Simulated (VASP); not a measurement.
# Tb3Ag (Pm-3m) in VASP: single point with PBE

Aim: the single point of Tb3Ag with PBE.

Everything below comes from runs of VASP 6.6.1. Logs are shortened: lines on timing, memory, paths and dates and some standing lists are left out, and cuts for length are marked.

### Step 1. The cell of the first run

Symmetry: Pm-3m, No. 221, cubic system. Conventional cell: a = 4.768 Å, b = 4.768 Å, c = 4.768 Å, α = 90.00°, β = 90.00°, γ = 90.00°. Tb (site symmetry 4/mmm) has 8 Tb at 3.37 Å and 4 Ag at 3.37 Å within 4.4 Å. Within 4.4 Å of Ag (site symmetry m-3m) lie 12 Tb at 3.37 Å.

### Step 2. Single point, PBE, collinear spin, ferromagnetic start

The input, INCAR:

```
SYSTEM = Tb3Ag
PREC = Accurate
ENCUT = 690
EDIFF = 1E-6
ISMEAR = -1
SIGMA = 0.05
LREAL = .FALSE.
LASPH = .TRUE.
NELM = 300
ALGO = All
ISIF = 2
LWAVE = .FALSE.
LCHARG = .TRUE.
ISPIN = 2
MAGMOM = 6 6 6 0
LORBIT = 11
LMAXMIX = 6
GGA = PE
LVHAR = .TRUE.
NBANDS = 46
GGA_COMPAT = .FALSE.
ISEARCH = 1
KPAR = 4
```

The input, KPOINTS:

```
Automatic mesh
0
G
  6 6 6
  0 0 0
```

The input, POSCAR:

```
Tb3Ag
1.0
    4.7680474856      0.0000000000      0.0000000000
    0.0000000000      4.7680474856      0.0000000000
    0.0000000000      0.0000000000      4.7680474856
Tb Ag
3 1
Direct
    0.5000000000      0.5000000000      0.0000000000
    0.5000000000      0.0000000000      0.5000000000
    0.0000000000      0.5000000000      0.5000000000
    0.0000000000      0.0000000000      0.0000000000
```

Potentials or basis: VASP PAW PBE potentials, release 64 (Tb, Ag).

Command:

```console
$ cat potpaw_PBE.64/Tb/POTCAR potpaw_PBE.64/Ag/POTCAR > POTCAR
$ mpirun -np 4 vasp_std > vasp.out
```

OUTCAR:

```text
SYSTEM = Tb3Ag
   PREC = Accurate
   ENCUT = 690
   EDIFF = 1E-6
   ISMEAR = -1
   LREAL = .FALSE.
   LASPH = .TRUE.
   NELM = 300
   ISIF = 2
   ISPIN = 2
   LORBIT = 11
   GGA = PE

 ion  position               nearest neighbor table
   1  0.500  0.500  0.000-   2 3.37   3 3.37   4 3.37   2 3.37   3 3.37   2 3.37   4 3.37   2 3.37
                             3 3.37   4 3.37   3 3.37   4 3.37
   2  0.500  0.000  0.500-   1 3.37   3 3.37   4 3.37   1 3.37   4 3.37   1 3.37   3 3.37   1 3.37
                             3 3.37   4 3.37   4 3.37   3 3.37
   3  0.000  0.500  0.500-   1 3.37   2 3.37   4 3.37   1 3.37   4 3.37   2 3.37   4 3.37   4 3.37
                             1 3.37   2 3.37   1 3.37   2 3.37
   4  0.000  0.000  0.000-   1 3.37   2 3.37   3 3.37   2 3.37   3 3.37   1 3.37   3 3.37   3 3.37
                             1 3.37   2 3.37   2 3.37   1 3.37

  LATTYP: Found a simple cubic cell.
 ALAT       =     4.7680474856

  Lattice vectors:

 A1 = (   4.7680474856,   0.0000000000,   0.0000000000)
 A2 = (   0.0000000000,   4.7680474856,   0.0000000000)
 A3 = (   0.0000000000,   0.0000000000,   4.7680474856)

Analysis of symmetry for initial positions (statically):
=====================================================================
 Subroutine PRICEL returns:
 Original cell was already a primitive cell.

 Routine SETGRP: Setting up the symmetry group for a
 simple cubic supercell.

 Subroutine GETGRP returns: Found 48 space group operations
 (whereof 48 operations were pure point group operations)
 out of a pool of 48 trial point group operations.

The static configuration has the point symmetry O_h .

Analysis of symmetry for dynamics (positions and initial velocities):
=====================================================================
 Subroutine PRICEL returns:
 Original cell was already a primitive cell.

 Routine SETGRP: Setting up the symmetry group for a
 simple cubic supercell.

 Subroutine GETGRP returns: Found 48 space group operations
 (whereof 48 operations were pure point group operations)
 out of a pool of 48 trial point group operations.

The dynamic configuration has the point symmetry O_h .

Analysis of structural, dynamic, and magnetic symmetry:
=====================================================================
 Subroutine PRICEL returns:
 Original cell was already a primitive cell.

 Routine SETGRP: Setting up the symmetry group for a
 simple cubic supercell.

 Subroutine GETGRP returns: Found 48 space group operations
 (whereof 48 operations were pure point group operations)
 out of a pool of 48 trial point group operations.

The overall configuration has the point symmetry O_h .

[... 129 lines left out ...]
  energy-cutoff  :      690.00
  volume of cell :      108.40
 maximum number of plane-waves:      4492
 NGX is ok and might be reduce to    42

 number of electron      68.0000001 magnetization      18.2326640

 Free energy of the ion-electron system (eV)
  ---------------------------------------------------
  ext. energy  EPLUGINS =         0.00000000
  ---------------------------------------------------
  free energy    TOTEN  =       -31.48943648 eV

  energy without entropy =      -31.34585079  energy(sigma->0) =      -31.41764363

 E-fermi :   4.0128     XC(G=0): -10.6161

 val. band max:        4.0135630849   @ k =   0.5000   0.1667   0.1667
 cond. band min:       4.0138254208   @ k =   0.3333   0.3333   0.1667
 fundamental gap:      0.0002623359
 Fermi energy:         4.0128146100

 spin component 1

 k-point     1 :       0.0000    0.0000    0.0000
  band No.  band energies     occupation
      1     -42.1607      1.00000
      2     -42.0367      1.00000
      3     -42.0367      1.00000
      4     -19.1620      1.00000
      5     -19.1620      1.00000
      6     -19.1620      1.00000
[... 969 lines left out ...]
     45       4.7660      0.00000
     46       5.5779      0.00000
 Fermi energy:         4.0128146100

 spin component 2

 k-point     1 :       0.0000    0.0000    0.0000
  band No.  band energies     occupation
      1     -39.5571      1.00000
      2     -39.4087      1.00000
      3     -39.4087      1.00000
      4     -17.3258      1.00000
      5     -17.3258      1.00000
      6     -17.3258      1.00000
[... 969 lines left out ...]
     45       5.3340      0.00000
     46       6.4357      0.00000

------------------------ aborting loop because EDIFF is reached ----------------------------------------

  FORCE on cell =-STRESS in cart. coord.  units (eV):
  Direction    XX          YY          ZZ          XY          YZ          ZX
  --------------------------------------------------------------------------------------
  -------------------------------------------------------------------------------------
  Total        0.8162934      0.8162934      0.8162934     -0.0000000      0.0000000     -0.0000000
  in kB       12.0652179     12.0652179     12.0652179     -0.0000000      0.0000000     -0.0000000
  external PRESSURE =      12.0652179 kB  Pullay stress =       0.0000000 kB

 VOLUME and BASIS-vectors are now :
 -----------------------------------------------------------------------------
  energy-cutoff  :      690.00
  volume of cell :      108.40
      direct lattice vectors                 reciprocal lattice vectors
     4.768047486  0.000000000  0.000000000     0.209729455  0.000000000  0.000000000
     0.000000000  4.768047486  0.000000000     0.000000000  0.209729455  0.000000000
     0.000000000  0.000000000  4.768047486     0.000000000  0.000000000  0.209729455

 POSITION                                       TOTAL-FORCE (eV/Angst)
 -----------------------------------------------------------------------------------
      2.38402      2.38402      0.00000         0.000000      0.000000      0.000000
      2.38402      0.00000      2.38402         0.000000      0.000000      0.000000
      0.00000      2.38402      2.38402         0.000000      0.000000      0.000000
      0.00000      0.00000      0.00000         0.000000      0.000000      0.000000
 -----------------------------------------------------------------------------------
    total drift:                                0.000000     -0.000000     -0.000000

  FREE ENERGIE OF THE ION-ELECTRON SYSTEM (eV)
  ---------------------------------------------------
  free  energy   TOTEN  =       -31.4894364758 eV

  energy  without entropy=      -31.3458485116  energy(sigma->0) =      -31.41764249

 total charge

# of ion       s       p       d       f       tot
--------------------------------------------------
    1        2.083   5.601   0.537   8.129  16.351
    2        2.083   5.601   0.537   8.129  16.351
    3        2.083   5.601   0.537   8.129  16.351
    4        0.514   0.297   9.038   0.000   9.849
--------------------------------------------------
tot          6.764  17.100  10.649  24.388  58.902

 magnetization (x)

# of ion       s       p       d       f       tot
--------------------------------------------------
    1        0.006  -0.046   0.138   5.661   5.759
    2        0.006  -0.046   0.138   5.661   5.759
    3        0.006  -0.046   0.138   5.661   5.759
    4       -0.018   0.013   0.019   0.000   0.015
--------------------------------------------------
tot         -0.000  -0.125   0.432  16.983  17.291
```

OSZICAR:

```text
N       E                     dE             d eps       ncg     rms           ort
DAV:   1     0.717169636344E+03    0.71717E+03   -0.27492E+04   920   0.976E+03
[... 13 lines left out ...]
CGA: 145    -0.314894302505E+02   -0.13303E-05   -0.12438E-05   920   0.137E-04  -0.153E-05
CGA: 146    -0.314894320824E+02   -0.18319E-05   -0.18322E-05   920   0.108E-04   0.844E-06
CGA: 147    -0.314894326592E+02   -0.57681E-06   -0.71780E-06   920   0.610E-05   0.151E-05
CGA: 148    -0.314894338091E+02   -0.11499E-05   -0.11391E-05   920   0.794E-05   0.651E-06
CGA: 149    -0.314894348927E+02   -0.10836E-05   -0.10437E-05   920   0.126E-04  -0.135E-05
CGA: 150    -0.314894360088E+02   -0.11160E-05   -0.11348E-05   920   0.108E-04   0.494E-06
CGA: 151    -0.314894364758E+02   -0.46702E-06   -0.58614E-06   920   0.555E-05   0.133E-05
   1 F= -.31489436E+02 E0= -.31417642E+02  d E =-.143588E+00  mag=    18.2327
```

Wall time 18 min (4 MPI ranks of Intel Xeon Platinum 8259CL at 2.50GHz (Skylake/Cascade Lake), shared host); peak memory 0.7 GiB.

Results:

```yaml
Free_energy: -31.4894 eV
Pressure: 1.2 GPa
Net_moment: 18.23 μB per cell
Site_moments: Tb +5.76; Ag +0.01 μB
Valence_electrons_inside_the_program's_atomic_spheres: Tb 16.35; Ag 9.85
```

Caveat: the magnetic or orbital state may not be the lowest; spin-orbit coupling is left out, which moves the levels of the heavy elements; semilocal functionals describe open f shells poorly, which spoils levels, moments and volumes. The state reached can hang on the start; a lower one may exist.
